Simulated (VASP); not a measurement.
# PbS (Fm-3m) in VASP: single point with r2SCAN

Aim: the single point of PbS with r2SCAN.

Everything below comes from runs of VASP 6.6.1. Logs are shortened: lines on timing, memory, paths and dates and some standing lists are left out, and cuts for length are marked.

## (1) The cell of the first run

The structure is cubic, space group Fm-3m (No. 225). The conventional cell has a = 5.899 Å, b = 5.899 Å, c = 5.899 Å, α = 90.00°, β = 90.00°, γ = 90.00°. Within 3.9 Å of Pb (site symmetry m-3m) lie 6 S at 2.95 Å. S (site symmetry m-3m) has 6 Pb at 2.95 Å within 3.9 Å.

## (2) Single point, r2SCAN

POSCAR reads:

```
PbS
1.0
    0.0000000000      2.9494470000      2.9494470000
    2.9494470000      0.0000000000      2.9494470000
    2.9494470000      2.9494470000      0.0000000000
Pb S
1 1
Direct
    0.0000000000      0.0000000000      0.0000000000
    0.5000000000      0.5000000000      0.5000000000
```

INCAR.step1 reads:

```
SYSTEM = PbS
PREC     = Accurate       ! precision mode
ENCUT    = 550            ! plane-wave cutoff, eV
ISMEAR   = 1              ! smearing method
SIGMA    = 0.0229         ! smearing width, eV
LREAL    = .FALSE.        ! projectors in reciprocal space
LASPH    = .TRUE.         ! aspherical terms in the spheres
NELM     = 120            ! most SCF steps
NBANDS   = 17             ! bands
GGA      = PE             ! functional
ALGO     = Normal         ! electronic algorithm
EDIFF    = 1E-5           ! SCF threshold, eV
LWAVE    = .TRUE.         ! write WAVECAR
LCHARG   = .FALSE.        ! write CHGCAR
GGA_COMPAT= .FALSE.
```

INCAR.step2 reads:

```
SYSTEM = PbS
PREC     = Accurate       ! precision mode
ENCUT    = 550            ! plane-wave cutoff, eV
EDIFF    = 1E-6           ! SCF threshold, eV
ISMEAR   = 1              ! smearing method
SIGMA    = 0.0229         ! smearing width, eV
LREAL    = .FALSE.        ! projectors in reciprocal space
LASPH    = .TRUE.         ! aspherical terms in the spheres
NELM     = 120            ! most SCF steps
ALGO     = Normal         ! electronic algorithm
ISIF     = 2              ! what is computed and relaxed
LWAVE    = .FALSE.        ! write WAVECAR
LCHARG   = .FALSE.        ! write CHGCAR
METAGGA  = R2SCAN         ! meta-GGA
LMIXTAU  = .TRUE.       
NBANDS   = 17             ! bands
ISTART   = 1            
GGA_COMPAT= .FALSE.
```

KPOINTS reads:

```
regular mesh
0
G
  8 8 8
  0 0 0
```

Potentials or basis: VASP PAW PBE potentials, release 64 (Pb_d, S).

Command:

```
> cat potpaw_PBE.64/Pb_d/POTCAR potpaw_PBE.64/S/POTCAR > POTCAR
> cp INCAR.step1 INCAR
> mpirun -np 1 vasp_std > vasp.out
> cp INCAR.step2 INCAR
> mpirun -np 1 vasp_std > vasp.out
```

OUTCAR:

```text
SYSTEM = PbS
   PREC = Accurate
   ENCUT = 550
   EDIFF = 1E-6
   ISMEAR = 1
   LREAL = .FALSE.
   LASPH = .TRUE.
   NELM = 120
   ISIF = 2
   METAGGA = R2SCAN
   ISTART = 1

 ion  position               nearest neighbor table
   1  0.000  0.000  0.000-   2 2.95   2 2.95   2 2.95   2 2.95   2 2.95   2 2.95
   2  0.500  0.500  0.500-   1 2.95   1 2.95   1 2.95   1 2.95   1 2.95   1 2.95

  LATTYP: Found a face centered cubic cell.
 ALAT       =     5.8988940000

  Lattice vectors:

 A1 = (   0.0000000000,   2.9494470000,   2.9494470000)
 A2 = (   2.9494470000,   0.0000000000,   2.9494470000)
 A3 = (   2.9494470000,   2.9494470000,   0.0000000000)

Analysis of symmetry for initial positions (statically):
=====================================================================
 Subroutine PRICEL returns:
 Original cell was already a primitive cell.

 Routine SETGRP: Setting up the symmetry group for a
 face centered cubic supercell.

 Subroutine GETGRP returns: Found 48 space group operations
 (whereof 48 operations were pure point group operations)
 out of a pool of 48 trial point group operations.

The static configuration has the point symmetry O_h .

Analysis of symmetry for dynamics (positions and initial velocities):
=====================================================================
 Subroutine PRICEL returns:
 Original cell was already a primitive cell.

 Routine SETGRP: Setting up the symmetry group for a
 face centered cubic supercell.

 Subroutine GETGRP returns: Found 48 space group operations
 (whereof 48 operations were pure point group operations)
 out of a pool of 48 trial point group operations.

The dynamic configuration has the point symmetry O_h .

 Subroutine INISYM returns: Found 48 space group operations
 (whereof 48 operations are pure point group operations),
 and found     1 'primitive' translations

----------------------------------------------------------------------------------------

                                     Primitive cell

  volume of cell :      51.3159

  direct lattice vectors                    reciprocal lattice vectors
     0.000000000  2.949447000  2.949447000    -0.169523304  0.169523304  0.169523304
     2.949447000  0.000000000  2.949447000     0.169523304 -0.169523304  0.169523304
     2.949447000  2.949447000  0.000000000     0.169523304  0.169523304 -0.169523304

  length of vectors
     4.171147949  4.171147949  4.171147949     0.293622975  0.293622975  0.293622975

  position of ions in fractional coordinates (direct lattice)
[... 74 lines left out ...]
   LNONCOLLINEAR =      F non collinear calculations
   LSORBIT =      F    spin-orbit coupling
   LASPH  =      T    aspherical Exc in radial PAW
   ENCUT  =  550.0 eV  40.42 Ry    6.36 a.u.   7.98  7.98  7.98*2*pi/ulx,y,z
   NELM   =    120;   NELMIN=  2; NELMDL=  0     # of ELM steps
   EDIFF  = 0.1E-05   stopping-criterion for ELM
   LREAL  =      F    real-space projection
   EDIFFG = 0.1E-04   stopping-criterion for IOM
   NSW    =      0    number of steps for IOM
   IBRION =     -1    ionic relax: 0-MD 1-quasi-New 2-CG
   NFREE  =      0    steps in history (QN), initial steepest desc. (CG)
   ISIF   =      2    stress and relaxation
   ISYM   =      2    0-nonsym 1-usesym 2-fastsym
   POTIM  = 0.5000    time-step for ionic-motion
   TEBEG  =    0.0;   TEEND  =   0.0 temperature during run
   PSTRESS=    0.0 pullay stress
   NELECT =      20.0000    total number of electrons
   NUPDOWN=      -1.0000    fix difference up-down
   EMIN   =  10.00;   EMAX   =-10.00  energy-range for DOS
   EFERMI =   0.00;   METHOD = LEGACY
   ISMEAR =     1;   SIGMA  =   0.02  broadening in eV -4-tet -1-fermi 0-gaus
   EFERMI_NEDOS =   21; number of points for ismear=-14 and -15
   IALGO  =     38    algorithm
   IMIX   =      4    mixing-type and parameters
     AMIX     =   0.40;   BMIX     =  1.00
     AMIX_MAG =   1.60;   BMIX_MAG =  1.00
  volume/ion in A,a.u.               =      25.66       173.15
  Fermi-wavevector in a.u.,A,eV,Ry     =   1.195825  2.259781 19.456291  1.429997
  Thomas-Fermi vector in A             =   2.331781
   LORBIT       =      0    0 simple, 1 ext, 2 COOP (PROOUT), +10 PAW based schemes
   METAGGA = R2SCAN    functional components
   LHFCALC =     F    Hartree Fock is set to
   AEXX    =    0.0000 exact exchange contribution
   IVDW    =     0    specifies the selected vdW correction
   LEPSILON=     F    determine dielectric tensor
   LRPA    =     F    only Hartree local field effects (RPA)
 non-spin polarized calculation
 Methfessel and Paxton  Order N= 1 SIGMA  =   0.02
  energy-cutoff  :      550.00
  volume of cell :       51.32
 maximum number of plane-waves:      1524
   NGX = 15   NGY = 15   NGZ = 15

 number of electron      19.9999996 magnetization

 Free energy of the ion-electron system (eV)
  ---------------------------------------------------
  ext. energy  EPLUGINS =         0.00000000
  ---------------------------------------------------
  free energy    TOTEN  =       -65.59713222 eV

  energy without entropy =      -65.59713222  energy(sigma->0) =      -65.59713222

 E-fermi :   6.0571     XC(G=0): -10.3395

 val. band max:        5.9563248567   @ k =   0.5000   0.0000   0.0000
 cond. band min:       6.5114944822   @ k =   0.5000   0.0000   0.0000
 fundamental gap:      0.5551696254
 Fermi energy:         6.0570694602

 k-point     1 :       0.0000    0.0000    0.0000
  band No.  band energies     occupation
      1     -11.5553      2.00000
      2     -11.5552      2.00000
      3     -11.5552      2.00000
      4     -11.5402      2.00000
      5     -11.5402      2.00000
      6      -8.4478      2.00000
[... 457 lines left out ...]
      4     -11.5250      2.00000
      5     -11.5023      2.00000
      6      -6.8990      2.00000
[... 9 lines left out ...]
     16      17.3567      0.00000
     17      17.7631      0.00000

 [... further k-points ...]
[... 5 lines left out ...]
  --------------------------------------------------------------------------------------
  -------------------------------------------------------------------------------------
  Total        0.7654908      0.7654908      0.7654908      0.0000000      0.0000000     -0.0000000
  in kB       23.9000482     23.9000482     23.9000482      0.0000000      0.0000000     -0.0000000
  external PRESSURE =      23.9000482 kB  Pullay stress =       0.0000000 kB

 VOLUME and BASIS-vectors are now :
 -----------------------------------------------------------------------------
  energy-cutoff  :      550.00
  volume of cell :       51.32
      direct lattice vectors                 reciprocal lattice vectors
     0.000000000  2.949447000  2.949447000    -0.169523304  0.169523304  0.169523304
     2.949447000  0.000000000  2.949447000     0.169523304 -0.169523304  0.169523304
     2.949447000  2.949447000  0.000000000     0.169523304  0.169523304 -0.169523304

 POSITION                                       TOTAL-FORCE (eV/Angst)
 -----------------------------------------------------------------------------------
      0.00000      0.00000      0.00000         0.000000      0.000000      0.000000
      2.94945      2.94945      2.94945        -0.000000     -0.000000     -0.000000
 -----------------------------------------------------------------------------------
    total drift:                                0.000000     -0.000000     -0.000000

  FREE ENERGIE OF THE ION-ELECTRON SYSTEM (eV)
  ---------------------------------------------------
  free  energy   TOTEN  =       -65.5971322228 eV

  energy  without entropy=      -65.5971322228  energy(sigma->0) =      -65.59713222
```

It took 69 s on 1 thread of Intel Xeon 8481C, shared host; peak memory 0.2 GiB.

Results:

| Property | Result |
| --- | --- |
| Free energy | -65.5971 eV |
| Pressure | 2.4 GPa |
| Band gap on the k mesh | 0.56 eV |

Caveat: the PAW data sets were made with another functional, which shifts forces and pressure a little; spin-orbit coupling is left out, which moves the levels of the heavy elements. A k mesh can miss the band edges.
